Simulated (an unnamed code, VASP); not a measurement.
# Cs in VASP and in the unnamed code

```xyz
1
Lattice="-3.0225 3.0225 3.0225 3.0225 -3.0225 3.0225 3.0225 3.0225 -3.0225" Properties=species:S:1:pos:R:3 pbc="T T T"
Cs    0.0000    0.0000    0.0000
```

Alike in both runs: task relaxation of cell and atoms; functional PBEsol; k mesh 8 × 8 × 8; occupations fermi-dirac, width 0.1 eV; no spin polarisation.

|  | VASP | unnamed code |
| --- | --- | --- |
| version | VASP 6.6.1 | unnamed code |
| potentials or method | VASP PAW PBE potentials, release 64 (Cs_sv) | plane waves (420 eV) with PAW (set soft_1), scalar-relativistic |
| plane-wave cutoff (eV) | 500 | 420 |
| valence electrons in the cell | 9 | 9 |

VASP gave:

| Quantity | Value |
| --- | --- |
| relaxed volume (Å³/atom) | 108.65 |
| relaxed length of the cell vector where the two differ most in proportion (Å) | 5.207 |

Problem. Which values does the unnamed code return?

Solution. Relaxed volume (Å³/atom): 110.45; relaxed length of the cell vector where the two differ most in proportion (Å): 5.235.

VASP's potentials were made for PBE, not for PBEsol, and the unnamed code warns of the same on its side.

Spin-orbit coupling is off throughout.

How long it took:

- unnamed code: 3.7 s of wall time on 2 threads of an Intel Xeon Platinum 8259CL (Skylake/Cascade Lake), started by `dft run input.yaml --threads 2 --pin off --max-ram 5120MiB --backend cpu --events-out ev --progress --plain --runs-dir out`.

Each time is that of a single run on a shared host, so it is rough. The unnamed code's time covers its whole relaxation, of 2 steps. The unnamed code was a development build. These times show the scale of the cost.
